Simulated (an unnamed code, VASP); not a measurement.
Two plane-wave programs on TiAl3H

```
Al Ti H
1.0
     5.01332    0.00000    0.00000
     2.16500    4.52174    0.00000
     0.00000    0.00000   22.06772
Al Ti H
6 2 2
Direct
  0.50000 0.00000 0.18126
  0.00000 0.50000 0.18126
  0.00000 0.00000 0.24180
  0.00000 0.50000 0.30612
  0.50000 0.00000 0.30612
  0.50000 0.50000 0.36559
  0.50000 0.50000 0.24180
  0.00000 0.00000 0.36244
  0.00000 0.92520 0.44398
  0.00000 0.07480 0.44398
```

Alike in both runs: task single point; functional LDA; k mesh 6 × 6 × 1; occupations gaussian, width 0.1 eV; no spin polarisation.

|  | VASP | unnamed code |
| --- | --- | --- |
| version | VASP 6.6.1 | unnamed code |
| potentials or method | VASP PAW LDA potentials, release 64 (Al, Ti_sv, H) | scalar-relativistic, plane waves, PAW |
| plane-wave cutoff (eV) | 520 | 420 |
| valence electrons in the cell | 44 | 44 |

VASP gave:

```
gap on the k mesh at the Fermi level (eV) : none
rms of the force components (eV/Å)        : 0.625
```

**Question.** What did the unnamed code give for the same quantities?

**Answer.** gap on the k mesh at the Fermi level (eV): none; rms of the force components (eV/Å): 0.624.

The unnamed code warns that its potentials were made for another functional, while VASP's fit it. LDA's correlation is that of Perdew and Zunger in VASP and of Perdew and Wang (1992) in the unnamed code. A gap of «none» marks a metal or a gap that the smearing closes.

Run times:

- unnamed code: 38 s of wall time on 1 thread of an Arm Neoverse V1, started by `dft run input.yaml --threads 1 --pin off --max-ram 3072MiB --backend cpu --events-out ev --progress --plain --runs-dir out`.

Each time is that of a single run on a host shared with other jobs, which can slow it. A time includes anything else that the run computed. The unnamed code was a development build. These times show the scale of the cost.
